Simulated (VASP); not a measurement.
# Tm3ZrO (P6/mmm) in VASP: further runs

The runs below take Tm3ZrO through single point, with PBE.

Program: VASP 6.6.1. These are calculated values, not measurements. Logs are shortened: lines on timing, memory, paths and dates and some standing lists are left out, and cuts for length are marked.

## (1) The cell of the first run

It takes space group P6/mmm (No. 191, hexagonal). Conventional cell: a = 5.042 Å, b = 5.042 Å, c = 4.734 Å, α = 90.00°, β = 90.00°, γ = 120.00°. Within 3.3 Å of Tm (site symmetry mmm) lie 2 Zr at 2.52 Å and 4 Tm at 2.52 Å. Zr (site symmetry 6/mmm) has 2 O at 2.37 Å and 6 Tm at 2.52 Å within 3.1 Å. O (site symmetry 6/mmm) has 2 Zr at 2.37 Å within 3.1 Å.

The cell was generated, and may not be a known phase.

## (2) Single point, PBE

INCAR reads:

```
ALGO = Normal ; EDIFF = 1E-6
ENCUT = 600 ; GGA = PE
GGA_COMPAT = F ; ISIF = 2
ISMEAR = 0 ; LASPH = T
LCHARG = T ; LELF = T
LMAXMIX = 6 ; LREAL = F
LVHAR = T ; LWAVE = F
NBANDS = 30 ; NELM = 200
PREC = Accurate ; SIGMA = 0.1
```

KPOINTS reads:

```
k-points
0
Gamma
  6 6 4
```

POSCAR reads:

```
Tm3ZrO
1.0
    5.0416374000      0.0000000000      0.0000000000
   -2.5208187000      4.3661860700      0.0000000000
    0.0000000000      0.0000000000      4.7342292200
Tm Zr O
3 1 1
Direct
    0.5000000000      0.0000000000      0.5000000000
    0.0000000000      0.5000000000      0.5000000000
    0.5000000000      0.5000000000      0.5000000000
    0.0000000000      0.0000000000      0.5000000000
    0.0000000000      0.0000000000      0.0000000000
```

Potentials or basis: VASP PAW PBE potentials, release 64 (Tm_3, Zr_sv, O), 4f in core.

Run with:

```console
$ cat potpaw_PBE.64/Tm_3/POTCAR potpaw_PBE.64/Zr_sv/POTCAR potpaw_PBE.64/O/POTCAR > POTCAR
$ mpirun -np 1 vasp_std > vasp.out
```

OUTCAR:

```text
EDIFF = 1E-6
   ENCUT = 600
   GGA = PE
   ISIF = 2
   ISMEAR = 0
   LASPH = T
   LREAL = F
   NELM = 200
   PREC = Accurate

 ion  position               nearest neighbor table
   1  0.500  0.000  0.500-   4 2.52   4 2.52   2 2.52   3 2.52   3 2.52   2 2.52
   2  0.000  0.500  0.500-   3 2.52   3 2.52   4 2.52   4 2.52   1 2.52   1 2.52
   3  0.500  0.500  0.500-   2 2.52   2 2.52   4 2.52   1 2.52   1 2.52   4 2.52
   4  0.000  0.000  0.500-   5 2.37   5 2.37   1 2.52   1 2.52   3 2.52   2 2.52   2 2.52   3 2.52

   5  0.000  0.000  0.000-   4 2.37   4 2.37

  LATTYP: Found a hexagonal cell.
 ALAT       =     5.0416374000
 C/A-ratio  =     0.9390261227

  Lattice vectors:

 A1 = (   5.0416374000,   0.0000000000,   0.0000000000)
 A2 = (  -2.5208187000,   4.3661860700,   0.0000000000)
 A3 = (   0.0000000000,   0.0000000000,   4.7342292200)

Analysis of symmetry for initial positions (statically):
=====================================================================
 Subroutine PRICEL returns:
 Original cell was already a primitive cell.

 Routine SETGRP: Setting up the symmetry group for a
 hexagonal supercell.

 Subroutine GETGRP returns: Found 24 space group operations
 (whereof 24 operations were pure point group operations)
 out of a pool of 24 trial point group operations.

The static configuration has the point symmetry D_6h.

Analysis of symmetry for dynamics (positions and initial velocities):
=====================================================================
 Subroutine PRICEL returns:
 Original cell was already a primitive cell.

 Routine SETGRP: Setting up the symmetry group for a
 hexagonal supercell.

 Subroutine GETGRP returns: Found 24 space group operations
 (whereof 24 operations were pure point group operations)
 out of a pool of 24 trial point group operations.

The dynamic configuration has the point symmetry D_6h.

 Subroutine INISYM returns: Found 24 space group operations
 (whereof 24 operations are pure point group operations),
 and found     1 'primitive' translations

----------------------------------------------------------------------------------------

                                     Primitive cell

  volume of cell :     104.2133

  direct lattice vectors                    reciprocal lattice vectors
     5.041637400  0.000000000  0.000000000     0.198348259  0.114516421  0.000000000
    -2.520818700  4.366186070  0.000000000     0.000000000  0.229032841  0.000000000
     0.000000000  0.000000000  4.734229220     0.000000000  0.000000000  0.211227626

  length of vectors
     5.041637400  5.041637404  4.734229220     0.229032841  0.229032841  0.211227626

  position of ions in fractional coordinates (direct lattice)
     0.500000000  0.000000000  0.500000000
     0.000000000  0.500000000  0.500000000
     0.500000000  0.500000000  0.500000000
     0.000000000  0.000000000  0.500000000
     0.000000000  0.000000000  0.000000000

  ion indices of the primitive-cell ions
   primitive index   ion index
                 1           1
                 2           2
                 3           3
                 4           4
                 5           5

----------------------------------------------------------------------------------------

 KPOINTS: k-points

Automatic generation of k-mesh.
 Grid dimensions read from file:
 generate k-points for:    6    6    4

 Generating k-lattice:

  Cartesian coordinates                     Fractional coordinates (reciprocal lattice)
     0.033058043  0.019086070  0.000000000     0.166666667 -0.000000000  0.000000000
     0.000000000  0.038172140  0.000000000     0.000000000  0.166666667  0.000000000
     0.000000000  0.000000000  0.052806907     0.000000000  0.000000000  0.250000000

  Length of vectors
     0.038172140  0.038172140  0.052806907

  Shift w.r.t. Gamma in fractional coordinates (k-lattice)
     0.000000000  0.000000000  0.000000000

 Subroutine IBZKPT returns following result:
 ===========================================

 Found     21 irreducible k-points:

 Following reciprocal coordinates:
            Coordinates               Weight
  0.000000  0.000000  0.000000      1.000000
  0.166667 -0.000000  0.000000      6.000000
  0.333333 -0.000000  0.000000      6.000000
  0.500000  0.000000  0.000000      3.000000
  0.166667  0.166667  0.000000      6.000000
  0.333333  0.166667  0.000000     12.000000
[... 13 lines left out ...]
  0.333333  0.166667  0.500000     12.000000
  0.333333  0.333333  0.500000      2.000000
   k-points           NKPTS =     21   k-points in BZ     NKDIM =     21   number of bands    NBANDS=     30
   number of dos      NEDOS =    301   number of ions     NIONS =      5
   total plane-waves  NPLWV =  64000
   dimension x,y,z NGX =    40 NGY =   40 NGZ =   40
   dimension x,y,z NGXF=    80 NGYF=   80 NGZF=   80
   ions per type =               3   1   1
   NGX,Y,Z   is equivalent  to a cutoff of  13.19, 13.19, 14.05 a.u.
   NGXF,Y,Z  is equivalent  to a cutoff of  26.38, 26.38, 28.09 a.u.
 SYSTEM =  unknown system
   PREC   = accura    normal or accurate (medium, high low for compatibility)
   ISTART =      0    job   : 0-new  1-cont  2-samecut
   ICHARG =      2    charge: 1-file 2-atom 10-const
   ISPIN  =      1    spin polarized calculation?
   LNONCOLLINEAR =      F non collinear calculations
   LSORBIT =      F    spin-orbit coupling
   LASPH  =      T    aspherical Exc in radial PAW
   ENCUT  =  600.0 eV  44.10 Ry    6.64 a.u.  10.07 10.07  9.46*2*pi/ulx,y,z
   NELM   =    200;   NELMIN=  2; NELMDL= -5     # of ELM steps
   EDIFF  = 0.1E-05   stopping-criterion for ELM
   LREAL  =      F    real-space projection
   EDIFFG = 0.1E-04   stopping-criterion for IOM
   NSW    =      0    number of steps for IOM
   IBRION =     -1    ionic relax: 0-MD 1-quasi-New 2-CG
   NFREE  =      0    steps in history (QN), initial steepest desc. (CG)
   ISIF   =      2    stress and relaxation
   ISYM   =      2    0-nonsym 1-usesym 2-fastsym
   POTIM  = 0.5000    time-step for ionic-motion
   TEBEG  =    0.0;   TEEND  =   0.0 temperature during run
   PSTRESS=    0.0 pullay stress
   NELECT =      45.0000    total number of electrons
   NUPDOWN=      -1.0000    fix difference up-down
   EMIN   =  10.00;   EMAX   =-10.00  energy-range for DOS
   EFERMI =   0.00;   METHOD = LEGACY
   ISMEAR =     0;   SIGMA  =   0.10  broadening in eV -4-tet -1-fermi 0-gaus
   EFERMI_NEDOS =   21; number of points for ismear=-14 and -15
   IALGO  =     38    algorithm
   IMIX   =      4    mixing-type and parameters
     AMIX     =   0.40;   BMIX     =  1.00
     AMIX_MAG =   1.60;   BMIX_MAG =  1.00
  volume/ion in A,a.u.               =      20.84       140.65
  Fermi-wavevector in a.u.,A,eV,Ry     =   1.237384  2.338317 20.832153  1.531120
  Thomas-Fermi vector in A             =   2.371954
   LORBIT       =      0    0 simple, 1 ext, 2 COOP (PROOUT), +10 PAW based schemes
   GGA     = PE    functional components
   LHFCALC =     F    Hartree Fock is set to
   AEXX    =    0.0000 exact exchange contribution
   IVDW    =     0    specifies the selected vdW correction
   LEPSILON=     F    determine dielectric tensor
   LRPA    =     F    only Hartree local field effects (RPA)
 non-spin polarized calculation
 Gauss-broadening in eV      SIGMA  =   0.10
  energy-cutoff  :      600.00
  volume of cell :      104.21
 maximum number of plane-waves:      3510
   NGX = 21   NGY = 21   NGZ = 19

 number of electron      45.0000004 magnetization

 Free energy of the ion-electron system (eV)
  ---------------------------------------------------
  ext. energy  EPLUGINS =         0.00000000
  ---------------------------------------------------
  free energy    TOTEN  =       -15.37630895 eV

  energy without entropy =      -15.35341409  energy(sigma->0) =      -15.36486152

 E-fermi :   4.2084     XC(G=0): -10.2011

 val. band max:        4.1964821183   @ k =   0.3333   0.3333   0.5000
 cond. band min:       4.2301660370   @ k =   0.3333   0.3333   0.2500
 fundamental gap:      0.0336839187
 Fermi energy:         4.2084014887

 k-point     1 :       0.0000    0.0000    0.0000
  band No.  band energies     occupation
      1     -43.6301      2.00000
      2     -24.1971      2.00000
      3     -24.1971      2.00000
      4     -23.7259      2.00000
      5     -21.8536      2.00000
      6     -20.6273      2.00000
[... 22 lines left out ...]
     29       7.6234      0.00000
     30       9.5055      0.00000

 k-point     2 :       0.1667   -0.0000    0.0000
  band No.  band energies     occupation
      1     -43.6379      2.00000
      2     -24.0509      2.00000
      3     -23.9415      2.00000
      4     -23.5026      2.00000
      5     -21.8168      2.00000
      6     -20.6218      2.00000
[... 22 lines left out ...]
     29       7.9077      0.00000
     30       8.8724      0.00000

 k-point     3 :       0.3333   -0.0000    0.0000
  band No.  band energies     occupation
      1     -43.6535      2.00000
      2     -23.6998      2.00000
      3     -23.3077      2.00000
      4     -22.8481      2.00000
      5     -21.7369      2.00000
      6     -20.9599      2.00000
[... 22 lines left out ...]
     29       7.7238      0.00000
     30       8.0857      0.00000

 k-point     4 :       0.5000    0.0000    0.0000
  band No.  band energies     occupation
      1     -43.6613      2.00000
      2     -23.4763      2.00000
      3     -22.7836      2.00000
      4     -22.3431      2.00000
      5     -21.6932      2.00000
      6     -21.1548      2.00000
[... 22 lines left out ...]
     29       7.5135      0.00000
     30       7.5906      0.00000

 k-point     5 :       0.1667    0.1667    0.0000
  band No.  band energies     occupation
      1     -43.6497      2.00000
      2     -23.7936      2.00000
      3     -23.4671      2.00000
      4     -23.0836      2.00000
      5     -21.7581      2.00000
      6     -20.9015      2.00000
[... 22 lines left out ...]
     29       7.7202      0.00000
     30       8.0224      0.00000
[... 427 lines left out ...]
     29       7.4742      0.00000
     30       7.9227      0.00000

 k-point    19 :       0.1667    0.1667    0.5000
  band No.  band energies     occupation
      1     -43.6492      2.00000
      2     -23.7923      2.00000
      3     -23.4657      2.00000
      4     -23.0825      2.00000
      5     -21.8226      2.00000
      6     -20.9008      2.00000
[... 22 lines left out ...]
     29       8.0619      0.00000
     30       8.9285      0.00000

 k-point    20 :       0.3333    0.1667    0.5000
  band No.  band energies     occupation
      1     -43.6608      2.00000
      2     -23.3992      2.00000
      3     -22.7874      2.00000
      4     -22.4449      2.00000
      5     -21.7608      2.00000
      6     -21.5747      2.00000
[... 22 lines left out ...]
     29       7.0905      0.00000
     30       7.8170      0.00000

 k-point    21 :       0.3333    0.3333    0.5000
  band No.  band energies     occupation
      1     -43.6647      2.00000
      2     -22.8770      2.00000
      3     -22.8770      2.00000
      4     -21.8889      2.00000
      5     -21.8889      2.00000
      6     -21.7406      2.00000
[... 22 lines left out ...]
     29       7.2145      0.00000
     30       7.2146      0.00000

------------------------ aborting loop because EDIFF is reached ----------------------------------------

  FORCE on cell =-STRESS in cart. coord.  units (eV):
  Direction    XX          YY          ZZ          XY          YZ          ZX
  --------------------------------------------------------------------------------------
  -------------------------------------------------------------------------------------
  Total       42.6217054     42.6217055    -10.6549731      0.0000000      0.0000000     -0.0000000
  in kB      655.2669699    655.2669713   -163.8097736      0.0000000      0.0000000     -0.0000000
  external PRESSURE =     382.2413892 kB  Pullay stress =       0.0000000 kB

 VOLUME and BASIS-vectors are now :
 -----------------------------------------------------------------------------
  energy-cutoff  :      600.00
  volume of cell :      104.21
      direct lattice vectors                 reciprocal lattice vectors
     5.041637400  0.000000000  0.000000000     0.198348259  0.114516421  0.000000000
    -2.520818700  4.366186070  0.000000000     0.000000000  0.229032841  0.000000000
     0.000000000  0.000000000  4.734229220     0.000000000  0.000000000  0.211227626

 POSITION                                       TOTAL-FORCE (eV/Angst)
 -----------------------------------------------------------------------------------
      2.52082      0.00000      2.36711        -0.000000      0.000000      0.000000
     -1.26041      2.18309      2.36711         0.000000      0.000000      0.000000
      1.26041      2.18309      2.36711        -0.000000      0.000000      0.000000
      0.00000      0.00000      2.36711         0.000000      0.000000      0.000000
      0.00000      0.00000      0.00000         0.000000      0.000000      0.000000
 -----------------------------------------------------------------------------------
    total drift:                                0.000000      0.000000     -0.000000

  FREE ENERGIE OF THE ION-ELECTRON SYSTEM (eV)
  ---------------------------------------------------
  free  energy   TOTEN  =       -15.3763089543 eV

  energy  without entropy=      -15.3534140875  energy(sigma->0) =      -15.36486152
```

Wall time 92 s (1 thread of Intel Xeon Platinum 8175M at 2.50GHz (Skylake/Cascade Lake), shared host); peak memory 0.28 GiB.

Results:

```
Free energy            : -15.3763 eV
Pressure               : 38.2 GPa
Band gap on the k mesh : zero (an odd number of electrons rules out a gap without spin polarisation)
```

Caveat: the stress differs along the axes, from -16 to 66 GPa; spin-orbit coupling is left out, which moves the levels of the heavy elements; the 4f electrons are frozen in the core, so they carry no moment and show no levels; the run has no spin polarisation.

## (3) Single point, PBE

This run uses another cell than the first one, of 30.78 Å³/atom.

INCAR reads:

```
PREC = Accurate
ENCUT = 600
EDIFF = 1E-6
ISMEAR = 0
SIGMA = 0.1
LREAL = F
LASPH = T
NELM = 200
ALGO = Normal
ISIF = 2
LWAVE = F
LCHARG = F
GGA = PE
NBANDS = 30
GGA_COMPAT = F
LMAXMIX = 6
```

KPOINTS reads:

```
Automatic mesh
0
Gamma
  6 6 4
```

Changes to POSCAR since step 2:

```diff
@@ -2,5 +2,5 @@
 1.0
-    5.0416374000      0.0000000000      0.0000000000
-   -2.5208187000      4.3661860700      0.0000000000
-    0.0000000000      0.0000000000      4.7342292200
+    6.7209695025      0.0000000000      0.0000000000
+   -3.3604847513      5.8205303272      0.0000000000
+    0.0000000000      0.0000000000      3.9347038274
 Tm Zr O
```

Potentials or basis: VASP PAW PBE potentials, release 64 (Tm_3, Zr_sv, O), 4f in core.

Run with:

```console
$ cat potpaw_PBE.64/Tm_3/POTCAR potpaw_PBE.64/Zr_sv/POTCAR potpaw_PBE.64/O/POTCAR > POTCAR
$ mpirun -np 1 vasp_std > vasp.out
```

It took 2.5 min on 1 thread of Intel Xeon Platinum 8175M at 2.50GHz (Skylake/Cascade Lake), shared host; peak memory 0.36 GiB.

The run converged. Its results:

* Free energy: -27.7226 eV
* Pressure: 0.1 GPa
* Band gap on the k mesh: zero (an odd number of electrons rules out a gap without spin polarisation)

Stress tensor (GPa, compression positive):
```
 0.14  0.00  0.00
 0.00  0.14  0.00
 0.00  0.00 -0.07
```

Levels at points of the mesh, in eV from the Fermi level:
```
           k point  band 21  band 22  band 23  band 24  band 25  band 26
(0.00, 0.00, 0.00)    -1.69    -0.31     0.48     0.48     0.73     0.80
(0.50, 0.00, 0.00)    -0.69    -0.43     0.00     0.04     0.28     0.91
(0.00, 0.00, 0.50)    -1.22    -1.09    -0.50     0.51     0.51     1.85
(0.50, 0.00, 0.50)    -0.32    -0.22     0.03     0.24     0.35     0.38
```

Caveat: the k points lie up to 0.40 Å⁻¹ apart, too coarse for converged energies and pressures of a metal; spin-orbit coupling is left out, which moves the levels of the heavy elements; the 4f electrons are frozen in the core, so they carry no moment and show no levels; the run has no spin polarisation. Spin polarisation is off, so any magnetic state and its effect on volume and gap are missing.

The gap in the log of VASP goes by the Fermi energy; the results here count the filled bands.